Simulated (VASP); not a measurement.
# FeCo (Pm-3m) in VASP: a series of runs

FeCo is run at these levels: PBEsol; tasks: single point.

All numbers are computed with VASP 6.6.1; they aren't measurements. Logs are shortened: lines on timing, memory, paths and dates and some standing lists are left out, and cuts for length are marked.

## 1. The cell of the first run

The structure is cubic, space group Pm-3m (No. 221). Conventional cell: a = 2.908 Å, b = 2.908 Å, c = 2.908 Å, α = 90.00°, β = 90.00°, γ = 90.00°. Fe (site symmetry m-3m) has 8 Co at 2.52 Å and 6 Fe at 2.91 Å within 3.3 Å. Co (site symmetry m-3m) has 8 Fe at 2.52 Å and 6 Co at 2.91 Å within 3.3 Å.

## 2. Single point, PBEsol (12.29 Å³/atom)

Input file INCAR:

```
SYSTEM = FeCo
PREC = Accurate
ENCUT = 600
EDIFF = 1E-6
ISMEAR = 0
SIGMA = 0.15
LREAL = .False.
LASPH = .True.
NELM = 120
ALGO = Normal
ISIF = 2
LWAVE = .False.
LCHARG = .False.
GGA = PS
NBANDS = 16
GGA_COMPAT = .False.
```

Input file KPOINTS:

```
regular mesh
0
Gamma
  18 18 18
  0 0 0
```

Input file POSCAR:

```
FeCo
1.0
    2.9077872355      0.0000000000      0.0000000000
    0.0000000000      2.9077872355      0.0000000000
    0.0000000000      0.0000000000      2.9077872355
Fe Co
1 1
Direct
    0.5000000000      0.5000000000      0.5000000000
    0.0000000000      0.0000000000      0.0000000000
```

Potentials or basis: VASP PAW PBE potentials, release 64 (Fe, Co).

On the command line:

```
cat potpaw_PBE.64/Fe/POTCAR potpaw_PBE.64/Co/POTCAR > POTCAR
mpirun -np 1 vasp_std > vasp.out
```

OUTCAR:

```text
SYSTEM = FeCo
   PREC = Accurate
   ENCUT = 600
   EDIFF = 1E-6
   ISMEAR = 0
   LREAL = .False.
   LASPH = .True.
   NELM = 120
   ISIF = 2
   GGA = PS

 ion  position               nearest neighbor table
   1  0.500  0.500  0.500-   2 2.52   2 2.52   2 2.52   2 2.52   2 2.52   2 2.52   2 2.52   2 2.52

   2  0.000  0.000  0.000-   1 2.52   1 2.52   1 2.52   1 2.52   1 2.52   1 2.52   1 2.52   1 2.52

  LATTYP: Found a simple cubic cell.
 ALAT       =     2.9077872355

  Lattice vectors:

 A1 = (   2.9077872355,   0.0000000000,   0.0000000000)
 A2 = (   0.0000000000,   2.9077872355,   0.0000000000)
 A3 = (   0.0000000000,   0.0000000000,   2.9077872355)

Analysis of symmetry for initial positions (statically):
=====================================================================
 Subroutine PRICEL returns:
 Original cell was already a primitive cell.

 Routine SETGRP: Setting up the symmetry group for a
 simple cubic supercell.

 Subroutine GETGRP returns: Found 48 space group operations
 (whereof 48 operations were pure point group operations)
 out of a pool of 48 trial point group operations.

The static configuration has the point symmetry O_h .

Analysis of symmetry for dynamics (positions and initial velocities):
=====================================================================
 Subroutine PRICEL returns:
 Original cell was already a primitive cell.

 Routine SETGRP: Setting up the symmetry group for a
 simple cubic supercell.

 Subroutine GETGRP returns: Found 48 space group operations
 (whereof 48 operations were pure point group operations)
 out of a pool of 48 trial point group operations.

The dynamic configuration has the point symmetry O_h .

 Subroutine INISYM returns: Found 48 space group operations
 (whereof 48 operations are pure point group operations),
 and found     1 'primitive' translations

----------------------------------------------------------------------------------------

                                     Primitive cell

  volume of cell :      24.5860

  direct lattice vectors                    reciprocal lattice vectors
     2.907787235  0.000000000  0.000000000     0.343904116  0.000000000  0.000000000
     0.000000000  2.907787235  0.000000000     0.000000000  0.343904116  0.000000000
     0.000000000  0.000000000  2.907787235     0.000000000  0.000000000  0.343904116

  length of vectors
     2.907787235  2.907787235  2.907787235     0.343904116  0.343904116  0.343904116

  position of ions in fractional coordinates (direct lattice)
     0.500000000  0.500000000  0.500000000
     0.000000000  0.000000000  0.000000000

[... 73 lines left out ...]
   LASPH  =      T    aspherical Exc in radial PAW
   ENCUT  =  600.0 eV  44.10 Ry    6.64 a.u.   5.81  5.81  5.81*2*pi/ulx,y,z
   NELM   =    120;   NELMIN=  2; NELMDL= -5     # of ELM steps
   EDIFF  = 0.1E-05   stopping-criterion for ELM
   LREAL  =      F    real-space projection
   EDIFFG = 0.1E-04   stopping-criterion for IOM
   NSW    =      0    number of steps for IOM
   IBRION =     -1    ionic relax: 0-MD 1-quasi-New 2-CG
   NFREE  =      0    steps in history (QN), initial steepest desc. (CG)
   ISIF   =      2    stress and relaxation
   ISYM   =      2    0-nonsym 1-usesym 2-fastsym
   POTIM  = 0.5000    time-step for ionic-motion
   TEBEG  =    0.0;   TEEND  =   0.0 temperature during run
   PSTRESS=    0.0 pullay stress
   NELECT =      17.0000    total number of electrons
   NUPDOWN=      -1.0000    fix difference up-down
   EMIN   =  10.00;   EMAX   =-10.00  energy-range for DOS
   EFERMI =   0.00;   METHOD = LEGACY
   ISMEAR =     0;   SIGMA  =   0.15  broadening in eV -4-tet -1-fermi 0-gaus
   EFERMI_NEDOS =   21; number of points for ismear=-14 and -15
   IALGO  =     38    algorithm
   IMIX   =      4    mixing-type and parameters
     AMIX     =   0.40;   BMIX     =  1.00
     AMIX_MAG =   1.60;   BMIX_MAG =  1.00
  volume/ion in A,a.u.               =      12.29        82.96
  Fermi-wavevector in a.u.,A,eV,Ry     =   1.447644  2.735651 28.513374  2.095674
  Thomas-Fermi vector in A             =   2.565576
   LORBIT       =      0    0 simple, 1 ext, 2 COOP (PROOUT), +10 PAW based schemes
   GGA     = PS    functional components
   LHFCALC =     F    Hartree Fock is set to
   AEXX    =    0.0000 exact exchange contribution
   IVDW    =     0    specifies the selected vdW correction
   LEPSILON=     F    determine dielectric tensor
   LRPA    =     F    only Hartree local field effects (RPA)
 non-spin polarized calculation
 Gauss-broadening in eV      SIGMA  =   0.15
  energy-cutoff  :      600.00
  volume of cell :       24.59
 maximum number of plane-waves:       843
 NGX is ok and might be reduce to    24
   NGX = 11   NGY = 11   NGZ = 11

 number of electron      17.0000002 magnetization

 Free energy of the ion-electron system (eV)
  ---------------------------------------------------
  ext. energy  EPLUGINS =         0.00000000
  ---------------------------------------------------
  free energy    TOTEN  =       -15.26416087 eV

  energy without entropy =      -15.16447879  energy(sigma->0) =      -15.21431983

 E-fermi :   6.5359     XC(G=0): -12.8741

 val. band max:        6.5351797645   @ k =   0.3333   0.3333   0.0000
 cond. band min:       6.5362736873   @ k =   0.4444   0.3333   0.2778
 fundamental gap:      0.0010939227
 Fermi energy:         6.5358953154

 k-point     1 :       0.0000    0.0000    0.0000
  band No.  band energies     occupation
      1      -1.4488      2.00000
      2       2.9976      2.00000
      3       2.9976      2.00000
      4       5.0822      2.00000
      5       5.0822      2.00000
      6       5.0822      2.00000
[... 433 lines left out ...]
      3       3.8720      2.00000
      4       4.8895      2.00000
      5       4.9940      2.00000
      6       5.6241      2.00000
[... 8 lines left out ...]
     15      22.9346      0.00000
     16      23.1651      0.00000

 [... further k-points ...]
[... 5 lines left out ...]
  --------------------------------------------------------------------------------------
  -------------------------------------------------------------------------------------
  Total       -5.4059955     -5.4059955     -5.4059955      0.0000000      0.0000000     -0.0000000
  in kB     -352.2884332   -352.2884332   -352.2884332      0.0000000      0.0000000     -0.0000000
  external PRESSURE =    -352.2884332 kB  Pullay stress =       0.0000000 kB

 VOLUME and BASIS-vectors are now :
 -----------------------------------------------------------------------------
  energy-cutoff  :      600.00
  volume of cell :       24.59
      direct lattice vectors                 reciprocal lattice vectors
     2.907787235  0.000000000  0.000000000     0.343904116  0.000000000  0.000000000
     0.000000000  2.907787235  0.000000000     0.000000000  0.343904116  0.000000000
     0.000000000  0.000000000  2.907787235     0.000000000  0.000000000  0.343904116

 POSITION                                       TOTAL-FORCE (eV/Angst)
 -----------------------------------------------------------------------------------
      1.45389      1.45389      1.45389         0.000000      0.000000      0.000000
      0.00000      0.00000      0.00000         0.000000      0.000000      0.000000
 -----------------------------------------------------------------------------------
    total drift:                                0.000000      0.000000     -0.000000

  FREE ENERGIE OF THE ION-ELECTRON SYSTEM (eV)
  ---------------------------------------------------
  free  energy   TOTEN  =       -15.2641608672 eV

  energy  without entropy=      -15.1644787879  energy(sigma->0) =      -15.21431983
```

Run time: 58 s. Hardware: 1 thread of Intel Xeon 8259CL, shared host; peak memory 0.24 GiB.

Results:

```
Free energy            : -15.2642 eV
Pressure               : -35.2 GPa
Band gap on the k mesh : zero (an odd number of electrons rules out a gap without spin polarisation)
```

Levels at points of the mesh, in eV from the Fermi level:
```csv
k point,band 6,band 7,band 8,band 9,band 10,band 11
"(0.00, 0.00, 0.00)",-1.45,-0.11,-0.11,0.69,0.69,0.69
"(0.50, 0.00, 0.00)",-1.22,-0.94,-0.94,-0.60,-0.20,0.57
"(0.50, 0.50, 0.00)",-0.14,-0.08,0.26,0.51,0.51,0.91
"(0.50, 0.50, 0.50)",-2.36,-0.11,-0.11,0.30,0.30,8.12
```

Caveat: the cell stands under tension; the PAW data sets were made with another functional, which shifts forces and pressure a little; the run has no spin polarisation. Spin polarisation is off, so any magnetic state and its effect on volume and gap are missing.

[end of part 1 of 3]
